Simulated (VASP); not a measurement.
# B3As5 (Pm-3m) in VASP: relaxation of cell and atoms with PBE

Aim: the relaxation of cell and atoms of B3As5 with PBE.

All numbers are computed with VASP 6.6.1; they aren't measurements. Logs are shortened: lines on timing, memory, paths and dates and some standing lists are left out, and cuts for length are marked.

**1. The cell of the first run**

Symmetry: Pm-3m, No. 221, cubic system. Conventional cell: a = 5.261 Å, b = 5.261 Å, c = 5.261 Å, α = 90.00°, β = 90.00°, γ = 90.00°. Within 3.5 Å of B (site symmetry 4/mmm) lie 6 As at 2.63 Å. As (site symmetry 4/mmm) has 4 B at 2.63 Å and 2 As at 2.63 Å within 3.5 Å. As (site symmetry m-3m) has 6 As at 2.63 Å within 3.5 Å. As (site symmetry m-3m) has 6 B at 2.63 Å within 3.5 Å.

The cell was generated, and may not be a known phase.

**2. Relaxation of cell and atoms, PBE**

File INCAR:

```
PREC = Accurate ; ENCUT = 500
EDIFF = 1E-7 ; ISMEAR = 0
SIGMA = 0.2 ; LREAL = False
LASPH = True ; NELM = 120
ALGO = Normal ; ISIF = 3
LWAVE = False ; LCHARG = False
GGA = PE ; IBRION = 2
NSW = 36 ; EDIFFG = -0.08
GGA_COMPAT = False ; NELMIN = 4
```

File KPOINTS:

```
Automatic mesh
0
Gamma
  3 3 3
```

File POSCAR:

```
B3As5
1.0
    5.2605407700      0.0000000000      0.0000000000
    0.0000000000      5.2605407700      0.0000000000
    0.0000000000      0.0000000000      5.2605407700
B As
3 5
Direct
    0.0000000000      0.5000000000      0.5000000000
    0.5000000000      0.0000000000      0.5000000000
    0.5000000000      0.5000000000      0.0000000000
    0.5000000000      0.0000000000      0.0000000000
    0.0000000000      0.5000000000      0.0000000000
    0.0000000000      0.0000000000      0.5000000000
    0.0000000000      0.0000000000      0.0000000000
    0.5000000000      0.5000000000      0.5000000000
```

Potentials or basis: VASP PAW PBE potentials, release 64 (B, As).

Started as:

```sh
cat potpaw_PBE.64/B/POTCAR potpaw_PBE.64/As/POTCAR > POTCAR
mpirun -np 1 vasp_std > vasp.out
```

OUTCAR:

```text
PREC = Accurate
   ENCUT = 500
   EDIFF = 1E-7
   ISMEAR = 0
   LREAL = False
   LASPH = True
   NELM = 120
   ISIF = 3
   GGA = PE
   IBRION = 2
   NSW = 36
   EDIFFG = -0.08
   NELMIN = 4

 ion  position               nearest neighbor table
   1  0.000  0.500  0.500-
   2  0.500  0.000  0.500-
   3  0.500  0.500  0.000-
   4  0.500  0.000  0.000-   7 2.63   7 2.63
   5  0.000  0.500  0.000-   7 2.63   7 2.63
   6  0.000  0.000  0.500-   7 2.63   7 2.63
   7  0.000  0.000  0.000-   4 2.63   5 2.63   6 2.63   6 2.63   5 2.63   4 2.63
   8  0.500  0.500  0.500-

  LATTYP: Found a simple cubic cell.
 ALAT       =     5.2605407700

  Lattice vectors:

 A1 = (   5.2605407700,   0.0000000000,   0.0000000000)
 A2 = (   0.0000000000,   5.2605407700,   0.0000000000)
 A3 = (   0.0000000000,   0.0000000000,   5.2605407700)

Analysis of symmetry for initial positions (statically):
=====================================================================
 Subroutine PRICEL returns:
 Original cell was already a primitive cell.

 Routine SETGRP: Setting up the symmetry group for a
 simple cubic supercell.

 Subroutine GETGRP returns: Found 48 space group operations
 (whereof 48 operations were pure point group operations)
 out of a pool of 48 trial point group operations.

The static configuration has the point symmetry O_h .

Analysis of symmetry for dynamics (positions and initial velocities):
=====================================================================
 Subroutine PRICEL returns:
 Original cell was already a primitive cell.

 Routine SETGRP: Setting up the symmetry group for a
 simple cubic supercell.

 Subroutine GETGRP returns: Found 48 space group operations
 (whereof 48 operations were pure point group operations)
 out of a pool of 48 trial point group operations.

The dynamic configuration has the point symmetry O_h .

 Subroutine INISYM returns: Found 48 space group operations
 (whereof 48 operations are pure point group operations),
 and found     1 'primitive' translations

----------------------------------------------------------------------------------------

                                     Primitive cell

  volume of cell :     145.5765

  direct lattice vectors                    reciprocal lattice vectors
     5.260540770  0.000000000  0.000000000     0.190094525  0.000000000  0.000000000
     0.000000000  5.260540770  0.000000000     0.000000000  0.190094525  0.000000000
     0.000000000  0.000000000  5.260540770     0.000000000  0.000000000  0.190094525

  length of vectors
     5.260540770  5.260540770  5.260540770     0.190094525  0.190094525  0.190094525

  position of ions in fractional coordinates (direct lattice)
     0.000000000  0.500000000  0.500000000
     0.500000000  0.000000000  0.500000000
     0.500000000  0.500000000  0.000000000
     0.500000000  0.000000000  0.000000000
     0.000000000  0.500000000  0.000000000
     0.000000000  0.000000000  0.500000000
     0.000000000  0.000000000  0.000000000
     0.500000000  0.500000000  0.500000000

  ion indices of the primitive-cell ions
   primitive index   ion index
                 1           1
                 2           2
                 3           3
                 4           4
                 5           5
                 6           6
                 7           7
                 8           8

----------------------------------------------------------------------------------------

 KPOINTS: Automatic mesh

Automatic generation of k-mesh.
 Grid dimensions read from file:
 generate k-points for:    3    3    3

 Generating k-lattice:

  Cartesian coordinates                     Fractional coordinates (reciprocal lattice)
     0.063364842  0.000000000  0.000000000     0.333333333  0.000000000  0.000000000
     0.000000000  0.063364842  0.000000000     0.000000000  0.333333333  0.000000000
     0.000000000  0.000000000  0.063364842     0.000000000  0.000000000  0.333333333

  Length of vectors
     0.063364842  0.063364842  0.063364842

  Shift w.r.t. Gamma in fractional coordinates (k-lattice)
     0.000000000  0.000000000  0.000000000

 Subroutine IBZKPT returns following result:
 ===========================================

 Found      4 irreducible k-points:

 Following reciprocal coordinates:
            Coordinates               Weight
  0.000000  0.000000  0.000000      1.000000
  0.333333  0.000000  0.000000      6.000000
  0.333333  0.333333  0.000000     12.000000
  0.333333  0.333333  0.333333      8.000000
   k-points           NKPTS =      4   k-points in BZ     NKDIM =      4   number of bands    NBANDS=     22
   number of dos      NEDOS =    301   number of ions     NIONS =      8
   total plane-waves  NPLWV =  64000
   dimension x,y,z NGX =    40 NGY =   40 NGZ =   40
   dimension x,y,z NGXF=    80 NGYF=   80 NGZF=   80
   ions per type =               3   5
   NGX,Y,Z   is equivalent  to a cutoff of  12.64, 12.64, 12.64 a.u.
   NGXF,Y,Z  is equivalent  to a cutoff of  25.28, 25.28, 25.28 a.u.
 SYSTEM =  unknown system
   PREC   = accura    normal or accurate (medium, high low for compatibility)
   ISTART =      0    job   : 0-new  1-cont  2-samecut
   ICHARG =      2    charge: 1-file 2-atom 10-const
   ISPIN  =      1    spin polarized calculation?
   LNONCOLLINEAR =      F non collinear calculations
   LSORBIT =      F    spin-orbit coupling
   LASPH  =      T    aspherical Exc in radial PAW
   ENCUT  =  500.0 eV  36.75 Ry    6.06 a.u.   9.59  9.59  9.59*2*pi/ulx,y,z
   NELM   =    120;   NELMIN=  4; NELMDL= -5     # of ELM steps
   EDIFF  = 0.1E-06   stopping-criterion for ELM
   LREAL  =      F    real-space projection
   EDIFFG = -.8E-01   stopping-criterion for IOM
   NSW    =     36    number of steps for IOM
   IBRION =      2    ionic relax: 0-MD 1-quasi-New 2-CG
   NFREE  =      1    steps in history (QN), initial steepest desc. (CG)
   ISIF   =      3    stress and relaxation
   ISYM   =      2    0-nonsym 1-usesym 2-fastsym
   POTIM  = 0.5000    time-step for ionic-motion
   TEBEG  =    0.0;   TEEND  =   0.0 temperature during run
   PSTRESS=    0.0 pullay stress
   NELECT =      34.0000    total number of electrons
   NUPDOWN=      -1.0000    fix difference up-down
   EMIN   =  10.00;   EMAX   =-10.00  energy-range for DOS
   EFERMI =   0.00;   METHOD = LEGACY
   ISMEAR =     0;   SIGMA  =   0.20  broadening in eV -4-tet -1-fermi 0-gaus
   EFERMI_NEDOS =   21; number of points for ismear=-14 and -15
   IALGO  =     38    algorithm
   IMIX   =      4    mixing-type and parameters
     AMIX     =   0.40;   BMIX     =  1.00
     AMIX_MAG =   1.60;   BMIX_MAG =  1.00
  volume/ion in A,a.u.               =      18.20       122.80
  Fermi-wavevector in a.u.,A,eV,Ry     =   1.008178  1.905181 13.829285  1.016424
  Thomas-Fermi vector in A             =   2.141029
   LORBIT       =      0    0 simple, 1 ext, 2 COOP (PROOUT), +10 PAW based schemes
   GGA     = PE    functional components
   LHFCALC =     F    Hartree Fock is set to
   AEXX    =    0.0000 exact exchange contribution
   IVDW    =     0    specifies the selected vdW correction
   LEPSILON=     F    determine dielectric tensor
   LRPA    =     F    only Hartree local field effects (RPA)
 conjugate gradient relaxation of ions
 non-spin polarized calculation
 Gauss-broadening in eV      SIGMA  =   0.20
  energy-cutoff  :      500.00
  volume of cell :      145.58
 maximum number of plane-waves:      3743
 NGX is ok and might be reduce to    40

--------------------------------------- Ionic step        1  -------------------------------------------

 number of electron      33.9999996 magnetization

 Free energy of the ion-electron system (eV)
  ---------------------------------------------------
  ext. energy  EPLUGINS =         0.00000000
  ---------------------------------------------------
  free energy    TOTEN  =       -34.70328993 eV

  energy without entropy =      -34.57165864  energy(sigma->0) =      -34.63747429

 E-fermi :   4.2501     XC(G=0): -10.0371

 val. band max:        4.1093955875   @ k =   0.3333   0.3333   0.3333
 cond. band min:       4.3521975683   @ k =   0.3333   0.0000   0.0000
 fundamental gap:      0.2428019808
 Fermi energy:         4.2500543575

 k-point     1 :       0.0000    0.0000    0.0000
  band No.  band energies     occupation
      1      -9.7572      2.00000
      2      -6.3800      2.00000
      3      -6.0281      2.00000
      4      -6.0281      2.00000
      5      -3.1572      2.00000
      6      -1.7968      2.00000
[... 14 lines left out ...]
     21       8.1409      0.00000
     22       8.1409      0.00000
[... 137 lines left out ...]
 POSITION                                       TOTAL-FORCE (eV/Angst)
 -----------------------------------------------------------------------------------
      0.00000      2.43660      2.43660        -0.000000     -0.000000      0.000000
      2.43660      0.00000      2.43660         0.000000      0.000000      0.000000
      2.43660      2.43660     -0.00000        -0.000000     -0.000000      0.000000
      2.43660     -0.00000      0.00000        -0.000000     -0.000000      0.000000
      0.00000      2.43660     -0.00000        -0.000000     -0.000000      0.000000
      0.00000      0.00000      2.43660         0.000000      0.000000      0.000000
      0.00000      0.00000      0.00000        -0.000000     -0.000000      0.000000
      2.43660      2.43660      2.43660         0.000000      0.000000      0.000000
 -----------------------------------------------------------------------------------
    total drift:                                0.000000      0.000000      0.000000

  FREE ENERGIE OF THE ION-ELECTRON SYSTEM (eV)
  ---------------------------------------------------
  free  energy   TOTEN  =       -36.0655384600 eV

  energy  without entropy=      -35.9949645652  energy(sigma->0) =      -36.03025151

--------------------------------------- Ionic step        3  -------------------------------------------

 number of electron      33.9999995 magnetization

 Free energy of the ion-electron system (eV)
  ---------------------------------------------------
  ext. energy  EPLUGINS =         0.00000000
  ---------------------------------------------------
  free energy    TOTEN  =       -36.08047461 eV

  energy without entropy =      -36.00646665  energy(sigma->0) =      -36.04347063

 E-fermi :   6.4494     XC(G=0): -10.9232

 val. band max:        6.1548130378   @ k =   0.3333   0.3333   0.3333
 cond. band min:       6.5522218150   @ k =   0.3333   0.3333   0.3333
 fundamental gap:      0.3974087772
 Fermi energy:         6.4494370915

 k-point     1 :       0.0000    0.0000    0.0000
  band No.  band energies     occupation
      1      -9.3845      2.00000
      2      -4.9255      2.00000
      3      -4.4322      2.00000
      4      -4.4322      2.00000
      5      -1.1836      2.00000
      6      -1.1836      2.00000
[... 14 lines left out ...]
     21       9.6305      0.00000
     22       9.6305      0.00000
[... 95 lines left out ...]
 POSITION                                       TOTAL-FORCE (eV/Angst)
 -----------------------------------------------------------------------------------
      0.00000      2.45313      2.45313         0.000000      0.000000      0.000000
      2.45313      0.00000      2.45313         0.000000      0.000000      0.000000
      2.45313      2.45313     -0.00000        -0.000000     -0.000000      0.000000
      2.45313     -0.00000      0.00000        -0.000000     -0.000000      0.000000
      0.00000      2.45313     -0.00000        -0.000000     -0.000000      0.000000
      0.00000      0.00000      2.45313         0.000000      0.000000      0.000000
      0.00000      0.00000      0.00000        -0.000000     -0.000000      0.000000
      2.45313      2.45313      2.45313         0.000000      0.000000      0.000000
 -----------------------------------------------------------------------------------
    total drift:                                0.000000      0.000000      0.000000

  FREE ENERGIE OF THE ION-ELECTRON SYSTEM (eV)
  ---------------------------------------------------
  free  energy   TOTEN  =       -36.0804746057 eV

  energy  without entropy=      -36.0064666518  energy(sigma->0) =      -36.04347063

 reached required accuracy - stopping structural energy minimisation
```

It took 36 s on 1 thread of Intel Xeon 8481C, shared host; peak memory 0.24 GiB.

Results:

| Quantity | Value |
| --- | --- |
| Free energy | -36.0805 eV |
| Relaxed volume | 14.76 Å³/atom |
| Relaxed cell | a = 4.906 Å, b = 4.906 Å, c = 4.906 Å, α = 90.00°, β = 90.00°, γ = 90.00° |
| Space group after relaxing (to 0.1 Å) | Pm-3m (No. 221) |
| Energy gained by relaxing | 172.1 meV/atom |
| Ionic steps | 3 |
| Pressure after relaxing | -0.1 GPa |
| Band gap on the k mesh | zero (bands 17 and 18 overlap by 0.82 eV) |

Step by step:
| step | energy change (eV) | largest force (eV/Å) | pressure (GPa) | volume (Å³) |
| --- | --- | --- | --- | --- |
| 1 | 0.0000 | 0.0000 | -13.44 | 145.58 |
| 2 | -1.3622 | 0.0000 | 2.18 | 115.73 |
| 3 | -1.3772 | 0.0000 | -0.11 | 118.10 |

Final structure:
```xyz
8
Lattice="4.9063 0.0000 0.0000 0.0000 4.9063 0.0000 0.0000 0.0000 4.9063" Properties=species:S:1:pos:R:3 pbc="T T T"
B     0.0000    2.4531    2.4531
B     2.4531    0.0000    2.4531
B     2.4531    2.4531    0.0000
As    2.4531    0.0000    0.0000
As    0.0000    2.4531    0.0000
As    0.0000    0.0000    2.4531
As    0.0000    0.0000    0.0000
As    2.4531    2.4531    2.4531
```

Levels at points of the mesh, in eV from the Fermi level:
```tsv
k point	band 14	band 15	band 16	band 17	band 18	band 19	band 20	band 21
(0.00, 0.00, 0.00)	-3.42	-3.42	-3.42	-0.51	-0.51	-0.51	0.53	3.18
```

Caveat: the k points lie up to 0.43 Å⁻¹ apart in the final cell, too coarse for converged energies and pressures of a metal; the volume moved by over 15 % at a fixed basis, so the end points are rough.

The gap in the log of VASP goes by the Fermi energy; the results here count the filled bands.